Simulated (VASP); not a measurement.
Input of a VASP 6.6.1 run:

The input POSCAR:

```
MnInI3
1.0
    6.2290380000      0.0000000000      0.0000000000
    0.0000000000      6.2290380000      0.0000000000
    0.0000000000      0.0000000000      6.2290380000
In I Mn
1 3 1
Direct
    0.5000000000      0.5000000000      0.5000000000
    0.0000000000      0.5000000000      0.5000000000
    0.5000000000      0.0000000000      0.5000000000
    0.5000000000      0.5000000000      0.0000000000
    0.0000000000      0.0000000000      0.0000000000
```

Contents of INCAR.step1:

```
SYSTEM = MnInI3
PREC = Accurate
ENCUT = 520
ISMEAR = -1
SIGMA = 0.1
LREAL = .False.
LASPH = .True.
NELM = 60
NBANDS = 32
GGA = PE
ALGO = Normal
EDIFF = 1E-4
LWAVE = .True.
LCHARG = .False.
```

Contents of INCAR.step2:

```
SYSTEM = MnInI3
PREC = Accurate
ENCUT = 520
EDIFF = 1E-7
ISMEAR = -1
SIGMA = 0.1
LREAL = .False.
LASPH = .True.
NELM = 60
ALGO = Normal
ISIF = 2
LWAVE = .False.
LCHARG = .False.
METAGGA = R2SCAN
LMIXTAU = .True.
NBANDS = 32
ISTART = 1
```

The input KPOINTS:

```
Automatic mesh
0
Gamma
  6 6 6
  0 0 0
```

Potentials or basis: VASP PAW PBE potentials, release 64 (In_d, I, Mn_pv).

Command:

```console
$ cat potpaw_PBE.64/In_d/POTCAR potpaw_PBE.64/I/POTCAR potpaw_PBE.64/Mn_pv/POTCAR > POTCAR
$ cp INCAR.step1 INCAR
$ mpirun -np 1 vasp_std > vasp.out
$ cp INCAR.step2 INCAR
$ mpirun -np 1 vasp_std > vasp.out
```

Q: What does it give for the pressure?

A: -2.2 GPa.

Caveat: the PAW data sets were made with another functional, which shifts forces and pressure a little; spin-orbit coupling is left out, which moves the levels of the heavy elements; an odd number of electrons without spin polarisation forces a metal; a magnetic or distorted state may lie lower; the run has no spin polarisation; semilocal functionals often make such compounds metallic where correlation or magnetic order opens a gap, which also shifts bond lengths. Spin polarisation is off, so any magnetic state and its effect on volume and gap are missing.

Cost: the r2SCAN single point behind this (5 atoms in its input) took 9.2 min of wall time on one MPI rank of Intel Xeon Platinum 8559C (Emerald Rapids). The host was shared with other jobs.
